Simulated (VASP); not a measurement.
Runs of VASP 6.6.1 on BaZrO3. The structure is cubic, space group Pm-3m (No. 221). The conventional cell has a = 4.205 Å, b = 4.205 Å, c = 4.205 Å, α = 90.00°, β = 90.00°, γ = 90.00°. Ba (site symmetry m-3m) has 12 O at 2.97 Å and 8 Zr at 3.64 Å within 3.9 Å. Zr (site symmetry m-3m) has 6 O at 2.10 Å within 2.8 Å. Within 2.8 Å of O (site symmetry 4/mmm) lie 2 Zr at 2.10 Å. 

| k mesh | smearing | gap on the mesh (eV) | pressure (GPa) |
| --- | --- | --- | --- |
| 4 × 4 × 4 | fermi-dirac 0.5 eV | 3.21 | (a) |
| 4 × 4 × 4 | gaussian 0.001 eV | 3.16 | 3.3 |
| 4 × 4 × 4 | methfessel-paxton 0.2 eV | 3.16 | 3.3 |
| 4 × 4 × 4 | gaussian 0.01 eV | 3.16 | 3.3 |
| 4 × 4 × 4, shifted | gaussian 0.01 eV | 3.97 | 3.2 |
| 4 × 4 × 4 | methfessel-paxton 0.05 eV | 3.16 | 3.3 |

Alike in all rows: task single point; level PBE; potentials or basis VASP PAW PBE potentials, release 64 (Ba_sv, Zr_sv, O); no spin polarisation; cell as given; cutoff (eV) 600.

Question: Estimate the missing entries.

Answer: (a) 3.6.

Caveats: the cell stands under pressure; spin-orbit coupling is left out, which moves the levels of the heavy elements; so wide a smearing shifts energies and pressures (at least some runs); a shifted mesh leaves out Γ, where band edges can lie (at least some runs).

A k mesh can miss the band edges, and the runs leave out spin-orbit coupling on Ba, Zr.

Time and hardware: 6 timed runs behind this (PBE single point; inputs of 5 atoms) took 18 to 53 s of wall time each (median 27 s), on one MPI rank of Intel Xeon 8481C. Launch command: `mpirun -np 1 vasp_std > vasp.out`. The hosts were shared with other jobs.
